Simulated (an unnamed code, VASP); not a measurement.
AgCl in VASP and in the unnamed code

```
Ag Cl
1.0
     1.90760   -5.66558    0.00000
     1.90760    5.66558    0.00000
     0.00000    0.00000    4.00100
Ag Cl
2 2
Direct
  0.39656 0.60344 0.75000
  0.60344 0.39656 0.25000
  0.86545 0.13455 0.25000
  0.13455 0.86545 0.75000
```

Change from the starting cell: volume scaled by 1.06.

Alike in both runs: task single point; functional PBEsol; k mesh 9 × 9 × 8; occupations fermi-dirac, width 0.03 eV; no spin polarisation.

```csv
,VASP,unnamed code
version,VASP 6.6.1,unnamed code
potentials or method,"VASP PAW PBE potentials, release 64 (Ag, Cl), cutoff 520 eV","all-electron LAPW, scalar-relativistic"
```

VASP gave:

- pressure (GPa): -5.3
- traceless stress, the component that is largest in VASP (GPa): 1.20
- rms of the force components (eV/Å): 0.029

Question: Which values does the unnamed code return?

Answer: Pressure (GPa): -5.2; traceless stress, the component that is largest in VASP (GPa): 1.17; rms of the force components (eV/Å): 0.028.

VASP's potentials were made for PBE, not for PBEsol. Atom by atom the forces differ by 0.002 eV/Å (rms over components). The unnamed code ran all-electron here, and VASP with PAW potentials.

Time and hardware:

- unnamed code: 90 s of wall time on 1 thread of an Arm Neoverse V2, started by `dft run input.yaml --threads 1 --pin off --max-ram 6144MiB --backend cpu --events-out ev --progress --plain --runs-dir out`.

Each run was timed once on a host shared with other jobs, which can slow it. A time includes anything else that the run computed. The unnamed code was a development build. These times show the scale of the cost.
